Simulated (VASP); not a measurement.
# Sn3Se (Im-3m) in VASP: single point with PBE

Aim: the single point of Sn3Se with PBE.

All numbers are computed with VASP 6.6.1; they aren't measurements. Logs are shortened: lines on timing, memory, paths and dates and some standing lists are left out, and cuts for length are marked.

## (1) The cell of the first run

The structure is cubic, space group Im-3m (No. 229). The conventional cell has a = 5.988 Å, b = 5.988 Å, c = 5.988 Å, α = 90.00°, β = 90.00°, γ = 90.00°. Sn (site symmetry 4/mmm) has 4 Sn at 2.99 Å and 2 Se at 2.99 Å within 3.9 Å. Within 3.9 Å of Se (site symmetry m-3m) lie 6 Sn at 2.99 Å.

## (2) Single point, PBE

File INCAR:

```
SYSTEM = Sn3Se
PREC = Accurate ; ENCUT = 520
EDIFF = 1E-6 ; ISMEAR = 0
SIGMA = 0.15 ; LREAL = .False.
LASPH = .True. ; NELM = 80
ALGO = Normal ; ISIF = 2
LWAVE = .False. ; LCHARG = .False.
GGA = PE ; NBANDS = 32
```

File KPOINTS:

```
Automatic mesh
0
Gamma
  12 12 12
  0 0 0
```

File POSCAR:

```
Sn3Se
1.0
    4.9900508485     -0.9980101697     -0.9980101697
   -0.9980101697      4.9900508485     -0.9980101697
   -0.9980101697     -0.9980101697      4.9900508485
Sn Se
3 1
Direct
    0.0000000000      0.5000000000      0.5000000000
    0.5000000000      0.0000000000      0.5000000000
    0.5000000000      0.5000000000      0.0000000000
    0.0000000000      0.0000000000      0.0000000000
```

Potentials or basis: VASP PAW PBE potentials, release 64 (Sn_d, Se).

On the command line:

```console
$ cat potpaw_PBE.64/Sn_d/POTCAR potpaw_PBE.64/Se/POTCAR > POTCAR
$ mpirun -np 1 vasp_std > vasp.out
```

OUTCAR:

```text
SYSTEM = Sn3Se
   PREC = Accurate
   ENCUT = 520
   EDIFF = 1E-6
   ISMEAR = 0
   LREAL = .False.
   LASPH = .True.
   NELM = 80
   ISIF = 2
   GGA = PE

 ion  position               nearest neighbor table
   1  0.000  0.500  0.500-   2 2.99   2 2.99   4 2.99   4 2.99   3 2.99   3 2.99
   2  0.500  0.000  0.500-   1 2.99   1 2.99   4 2.99   3 2.99   4 2.99   3 2.99
   3  0.500  0.500  0.000-   4 2.99   4 2.99   1 2.99   2 2.99   1 2.99   2 2.99
   4  0.000  0.000  0.000-   3 2.99   3 2.99   1 2.99   1 2.99   2 2.99   2 2.99

  LATTYP: Found a body centered cubic cell.
 ALAT       =     5.9880610182

  Lattice vectors:

 A1 = (   4.9900508485,  -0.9980101697,  -0.9980101697)
 A2 = (  -0.9980101697,   4.9900508485,  -0.9980101697)
 A3 = (  -0.9980101697,  -0.9980101697,   4.9900508485)

Analysis of symmetry for initial positions (statically):
=====================================================================
 Subroutine PRICEL returns:
 Original cell was already a primitive cell.

 Routine SETGRP: Setting up the symmetry group for a
 body centered cubic supercell.

 Subroutine GETGRP returns: Found 48 space group operations
 (whereof 48 operations were pure point group operations)
 out of a pool of 48 trial point group operations.

The static configuration has the point symmetry O_h .

Analysis of symmetry for dynamics (positions and initial velocities):
=====================================================================
 Subroutine PRICEL returns:
 Original cell was already a primitive cell.

 Routine SETGRP: Setting up the symmetry group for a
 body centered cubic supercell.

 Subroutine GETGRP returns: Found 48 space group operations
 (whereof 48 operations were pure point group operations)
 out of a pool of 48 trial point group operations.

The dynamic configuration has the point symmetry O_h .

 Subroutine INISYM returns: Found 48 space group operations
 (whereof 48 operations are pure point group operations),
 and found     1 'primitive' translations

----------------------------------------------------------------------------------------

                                     Primitive cell

  volume of cell :     107.3566

  direct lattice vectors                    reciprocal lattice vectors
     4.990050849 -0.998010170 -0.998010170     0.222665288  0.055666322  0.055666322
    -0.998010170  4.990050849 -0.998010170     0.055666322  0.222665288  0.055666322
    -0.998010170 -0.998010170  4.990050849     0.055666322  0.055666322  0.222665288

  length of vectors
     5.185812961  5.185812961  5.185812961     0.236172203  0.236172203  0.236172203

  position of ions in fractional coordinates (direct lattice)
     0.000000000  0.500000000  0.500000000
     0.500000000  0.000000000  0.500000000
     0.500000000  0.500000000  0.000000000
     0.000000000  0.000000000  0.000000000

  ion indices of the primitive-cell ions
   primitive index   ion index
                 1           1
                 2           2
                 3           3
                 4           4

----------------------------------------------------------------------------------------

 KPOINTS: Automatic mesh

Automatic generation of k-mesh.
 Grid dimensions read from file:
 generate k-points for:   12   12   12

 Generating k-lattice:

  Cartesian coordinates                     Fractional coordinates (reciprocal lattice)
     0.018555441  0.004638860  0.004638860     0.083333333  0.000000000  0.000000000
     0.004638860  0.018555441  0.004638860     0.000000000  0.083333333  0.000000000
     0.004638860  0.004638860  0.018555441     0.000000000  0.000000000  0.083333333

  Length of vectors
     0.019681017  0.019681017  0.019681017

  Shift w.r.t. Gamma in fractional coordinates (k-lattice)
     0.000000000  0.000000000  0.000000000

 Subroutine IBZKPT returns following result:
 ===========================================

 Found     72 irreducible k-points:

 Following reciprocal coordinates:
            Coordinates               Weight
  0.000000  0.000000  0.000000      1.000000
  0.083333 -0.000000 -0.000000     12.000000
  0.166667 -0.000000 -0.000000     12.000000
  0.250000 -0.000000 -0.000000     12.000000
  0.333333 -0.000000 -0.000000     12.000000
  0.416667 -0.000000 -0.000000     12.000000
[... 16 lines left out ...]
  0.333333  0.083333  0.083333     24.000000
  0.416667  0.083333  0.083333     12.000000
 [... further k-points ...]
   k-points           NKPTS =     72   k-points in BZ     NKDIM =     72   number of bands    NBANDS=     32
   number of dos      NEDOS =    301   number of ions     NIONS =      4
   total plane-waves  NPLWV =  64000
   dimension x,y,z NGX =    40 NGY =   40 NGZ =   40
   dimension x,y,z NGXF=    80 NGYF=   80 NGZF=   80
   ions per type =               3   1
   NGX,Y,Z   is equivalent  to a cutoff of  12.82, 12.82, 12.82 a.u.
   NGXF,Y,Z  is equivalent  to a cutoff of  25.65, 25.65, 25.65 a.u.
 SYSTEM =  Sn3Se
   PREC   = accura    normal or accurate (medium, high low for compatibility)
   ISTART =      0    job   : 0-new  1-cont  2-samecut
   ICHARG =      2    charge: 1-file 2-atom 10-const
   ISPIN  =      1    spin polarized calculation?
   LNONCOLLINEAR =      F non collinear calculations
   LSORBIT =      F    spin-orbit coupling
   LASPH  =      T    aspherical Exc in radial PAW
   ENCUT  =  520.0 eV  38.22 Ry    6.18 a.u.   9.64  9.64  9.64*2*pi/ulx,y,z
   NELM   =     80;   NELMIN=  2; NELMDL= -5     # of ELM steps
   EDIFF  = 0.1E-05   stopping-criterion for ELM
   LREAL  =      F    real-space projection
   EDIFFG = 0.1E-04   stopping-criterion for IOM
   NSW    =      0    number of steps for IOM
   IBRION =     -1    ionic relax: 0-MD 1-quasi-New 2-CG
   NFREE  =      0    steps in history (QN), initial steepest desc. (CG)
   ISIF   =      2    stress and relaxation
   ISYM   =      2    0-nonsym 1-usesym 2-fastsym
   POTIM  = 0.5000    time-step for ionic-motion
   TEBEG  =    0.0;   TEEND  =   0.0 temperature during run
   PSTRESS=    0.0 pullay stress
   NELECT =      48.0000    total number of electrons
   NUPDOWN=      -1.0000    fix difference up-down
   EMIN   =  10.00;   EMAX   =-10.00  energy-range for DOS
   EFERMI =   0.00;   METHOD = LEGACY
   ISMEAR =     0;   SIGMA  =   0.15  broadening in eV -4-tet -1-fermi 0-gaus
   EFERMI_NEDOS =   21; number of points for ismear=-14 and -15
   IALGO  =     38    algorithm
   IMIX   =      4    mixing-type and parameters
     AMIX     =   0.40;   BMIX     =  1.00
     AMIX_MAG =   1.60;   BMIX_MAG =  1.00
  volume/ion in A,a.u.               =      26.84       181.12
  Fermi-wavevector in a.u.,A,eV,Ry     =   1.251831  2.365618 21.321428  1.567081
  Thomas-Fermi vector in A             =   2.385760
   LORBIT       =      0    0 simple, 1 ext, 2 COOP (PROOUT), +10 PAW based schemes
   GGA     = PE    functional components
   LHFCALC =     F    Hartree Fock is set to
   AEXX    =    0.0000 exact exchange contribution
   IVDW    =     0    specifies the selected vdW correction
   LEPSILON=     F    determine dielectric tensor
   LRPA    =     F    only Hartree local field effects (RPA)
 non-spin polarized calculation
 Gauss-broadening in eV      SIGMA  =   0.15
  energy-cutoff  :      520.00
  volume of cell :      107.36
 maximum number of plane-waves:      2916
   NGX = 19   NGY = 19   NGZ = 19

 number of electron      47.9999986 magnetization

 Free energy of the ion-electron system (eV)
  ---------------------------------------------------
  ext. energy  EPLUGINS =         0.00000000
  ---------------------------------------------------
  free energy    TOTEN  =       -15.58272699 eV

  energy without entropy =      -15.55773799  energy(sigma->0) =      -15.57023249

 E-fermi :   7.0848     XC(G=0):  -9.9997

 val. band max:        7.0811658470   @ k =   0.3333   0.1667   0.1667
 cond. band min:       7.0872605434   @ k =   0.2500   0.0833   0.0833
 fundamental gap:      0.0060946964
 Fermi energy:         7.0847905108

 k-point     1 :       0.0000    0.0000    0.0000
  band No.  band energies     occupation
      1     -14.7785      2.00000
      2     -14.7785      2.00000
      3     -14.7210      2.00000
      4     -14.6508      2.00000
      5     -14.6508      2.00000
      6     -14.6508      2.00000
[... 24 lines left out ...]
     31      11.1057      0.00000
     32      15.4008      0.00000

 k-point     2 :       0.0833   -0.0000   -0.0000
  band No.  band energies     occupation
      1     -14.7759      2.00000
      2     -14.7710      2.00000
      3     -14.7180      2.00000
      4     -14.6488      2.00000
      5     -14.6485      2.00000
      6     -14.6471      2.00000
[... 24 lines left out ...]
     31      11.1787      0.00000
     32      15.4355      0.00000

 k-point     3 :       0.1667   -0.0000   -0.0000
  band No.  band energies     occupation
      1     -14.7692      2.00000
      2     -14.7490      2.00000
      3     -14.7083      2.00000
      4     -14.6429      2.00000
      5     -14.6419      2.00000
      6     -14.6363      2.00000
[... 24 lines left out ...]
     31      11.4082      0.00000
     32      14.7409      0.00000

 k-point     4 :       0.2500   -0.0000   -0.0000
  band No.  band energies     occupation
      1     -14.7617      2.00000
      2     -14.7147      2.00000
      3     -14.6905      2.00000
      4     -14.6341      2.00000
      5     -14.6319      2.00000
      6     -14.6198      2.00000
[... 654 lines left out ...]
     31      12.4070      0.00000
     32      12.5765      0.00000

 k-point    23 :       0.3333    0.0833    0.0833
  band No.  band energies     occupation
      1     -14.7273      2.00000
      2     -14.6343      2.00000
      3     -14.6268      2.00000
      4     -14.6066      2.00000
      5     -14.6013      2.00000
      6     -14.5808      2.00000
[... 24 lines left out ...]
     31      13.2609      0.00000
     32      13.4359      0.00000

 k-point    24 :       0.4167    0.0833    0.0833
  band No.  band energies     occupation
      1     -14.7261      2.00000
      2     -14.6142      2.00000
      3     -14.6029      2.00000
      4     -14.6021      2.00000
      5     -14.5962      2.00000
      6     -14.5731      2.00000
[... 24 lines left out ...]
     31      13.2767      0.00000
     32      14.1307      0.00000

 [... further k-points ...]

------------------------ aborting loop because EDIFF is reached ----------------------------------------

  FORCE on cell =-STRESS in cart. coord.  units (eV):
  Direction    XX          YY          ZZ          XY          YZ          ZX
  --------------------------------------------------------------------------------------
  -------------------------------------------------------------------------------------
  Total        1.4963670      1.4963670      1.4963670      0.0000000      0.0000000      0.0000000
  in kB       22.3316108     22.3316108     22.3316108      0.0000000      0.0000000      0.0000000
  external PRESSURE =      22.3316108 kB  Pullay stress =       0.0000000 kB

 VOLUME and BASIS-vectors are now :
 -----------------------------------------------------------------------------
  energy-cutoff  :      520.00
  volume of cell :      107.36
      direct lattice vectors                 reciprocal lattice vectors
     4.990050849 -0.998010170 -0.998010170     0.222665288  0.055666322  0.055666322
    -0.998010170  4.990050849 -0.998010170     0.055666322  0.222665288  0.055666322
    -0.998010170 -0.998010170  4.990050849     0.055666322  0.055666322  0.222665288

 POSITION                                       TOTAL-FORCE (eV/Angst)
 -----------------------------------------------------------------------------------
     -0.99801      1.99602      1.99602        -0.000000     -0.000000      0.000000
      1.99602     -0.99801      1.99602        -0.000000      0.000000     -0.000000
      1.99602      1.99602     -0.99801         0.000000     -0.000000      0.000000
      0.00000      0.00000      0.00000         0.000000      0.000000     -0.000000
 -----------------------------------------------------------------------------------
    total drift:                                0.000000      0.000000     -0.000000

  FREE ENERGIE OF THE ION-ELECTRON SYSTEM (eV)
  ---------------------------------------------------
  free  energy   TOTEN  =       -15.5827269922 eV

  energy  without entropy=      -15.5577379853  energy(sigma->0) =      -15.57023249
```

Wall time 87 s (1 thread of Intel Xeon 6975P-C (Granite Rapids), shared host); peak memory 0.37 GiB.

What came out:

| Item | Value |
| --- | --- |
| Free energy | -15.5827 eV |
| Pressure | 2.2 GPa |
| Band gap on the k mesh | zero (bands 24 and 25 overlap by 3.44 eV) |

Levels at points of the mesh, in eV from the Fermi level:
| k point | band 22 | band 23 | band 24 | band 25 | band 26 | band 27 |
| --- | --- | --- | --- | --- | --- | --- |
| (0.00, 0.00, 0.00) | -4.01 | -2.45 | -2.45 | -2.45 | 2.66 | 2.66 |
| (0.50, 0.00, 0.00) | -1.89 | -1.46 | -0.18 | 0.04 | 1.75 | 2.66 |
| (0.50, 0.50, 0.50) | -2.27 | -1.21 | -1.21 | -1.21 | 5.20 | 5.20 |

Caveat: spin-orbit coupling is left out, which moves the levels of the heavy elements.
